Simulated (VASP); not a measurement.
Wanted: the native input for a VASP 6.6.1 run.

* Task: single point
* Functional: r2SCAN
* Potentials or basis: VASP PAW PBE potentials, release 64 (Cd, S)
* Cutoff: 550 eV
* k mesh: 8 × 8 × 8
* Occupations: gaussian, width 0.02 eV
* Spin: no spin polarisation
* Dipole correction: no
* Further INCAR settings: ALGO = Normal; EDIFF = 1e-06; NBANDS = 16

Crystal: CdS.

```xyz
2
Lattice="0.0000 2.9122 2.9122 2.9122 0.0000 2.9122 2.9122 2.9122 0.0000" Properties=species:S:1:pos:R:3 pbc="T T T"
Cd    0.0000    0.0000    0.0000
S     4.3683    4.3683    4.3683
```

These files were run (other wordings do the same):

POSCAR

```
CdS
1.0
    0.0000000000      2.9121733518      2.9121733518
    2.9121733518      0.0000000000      2.9121733518
    2.9121733518      2.9121733518      0.0000000000
Cd S
1 1
Direct
    0.0000000000      0.0000000000      0.0000000000
    0.7500000000      0.7500000000      0.7500000000
```

INCAR.step1

```
ALGO = Normal
EDIFF = 1E-5
ENCUT = 550
GGA = PE
GGA_COMPAT = False
ISMEAR = 0
LASPH = True
LCHARG = False
LREAL = False
LWAVE = True
NBANDS = 16
NELM = 120
PREC = Accurate
SIGMA = 0.02
```

INCAR.step2

```
ALGO = Normal
EDIFF = 1E-6
ENCUT = 550
GGA_COMPAT = False
ISIF = 2
ISMEAR = 0
ISTART = 1
LASPH = True
LCHARG = False
LMIXTAU = True
LREAL = False
LWAVE = False
METAGGA = R2SCAN
NBANDS = 16
NELM = 120
PREC = Accurate
SIGMA = 0.02
```

KPOINTS

```
k-points
0
Gamma
  8 8 8
```

Potentials or basis: VASP PAW PBE potentials, release 64 (Cd, S).

Run with:

```console
$ cat potpaw_PBE.64/Cd/POTCAR potpaw_PBE.64/S/POTCAR > POTCAR
$ cp INCAR.step1 INCAR
$ mpirun -np 1 vasp_std > vasp.out
$ cp INCAR.step2 INCAR
$ mpirun -np 1 vasp_std > vasp.out
```

Results of the run:

The pressure is 2.1 GPa and the band gap on the k mesh is 1.60 eV.

Caveat: the PAW data sets were made with another functional, which shifts forces and pressure a little.

It took 66 s on 1 thread of Intel Xeon 8481C, on a shared host, peak memory 0.19 GiB.
